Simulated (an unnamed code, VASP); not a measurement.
## Be3P4Os in VASP and in the unnamed code

```
Be P Os
1.0
     4.95537    0.00000    0.00000
     0.00000    4.95537    0.00000
     0.00000    0.00000    4.95537
Be P Os
3 4 1
Direct
  0.00000 0.00000 0.50000
  0.00000 0.50000 0.00000
  0.50000 0.00000 0.00000
  0.00000 0.00000 0.00000
  0.50000 0.50000 0.00000
  0.50000 0.00000 0.50000
  0.00000 0.50000 0.50000
  0.50000 0.50000 0.50000
```

Change from the starting cell: species swapped into the KNa3H4 type (Pm-3m, No. 221).

Alike in both runs: task single point; functional PBE; k mesh 4 × 4 × 4; occupations gaussian, width 0.1 eV; no spin polarisation.

|  | VASP | unnamed code |
| --- | --- | --- |
| version | VASP 6.6.1 | unnamed code |
| potentials or method | VASP PAW PBE potentials, release 64 (Be, P, Os) | scalar-relativistic, plane waves, PAW |
| plane-wave cutoff (eV) | 520 | 420 |
| valence electrons in the cell | 34 | 42 |

VASP gave:

| Item | Value |
| --- | --- |
| gap on the k mesh at the Fermi level (eV) | none |
| pressure (GPa) | -13.3 |

Q: Which values does the unnamed code return?

A: gap on the k mesh at the Fermi level (eV): none; pressure (GPa): -13.4.

A gap of «none» marks a metal or a gap that the smearing closes. VASP's potentials hold 34 valence electrons a cell and the unnamed code's 42, so a difference there can come from the potentials and not from the codes.

Spin-orbit coupling is off throughout.

Cost of the runs:

|  | VASP | unnamed code |
| --- | --- | --- |
| wall time | not given | 2.1 s |
| run on | 1 core | 1 thread |
| processor | AMD EPYC 7R13 (Zen 3) | Arm Neoverse V2 |
| launch command | `mpirun -np 1 vasp_std > vasp.out` | `dft run input.yaml --threads 1 --pin off --max-ram 2048MiB --backend cpu --events-out ev --progress --plain --runs-dir out` |

Each time is that of a single run on a host shared with other jobs, which can slow it. A time includes anything else that the run computed. The unnamed code was a development build. These times show the scale of the cost.
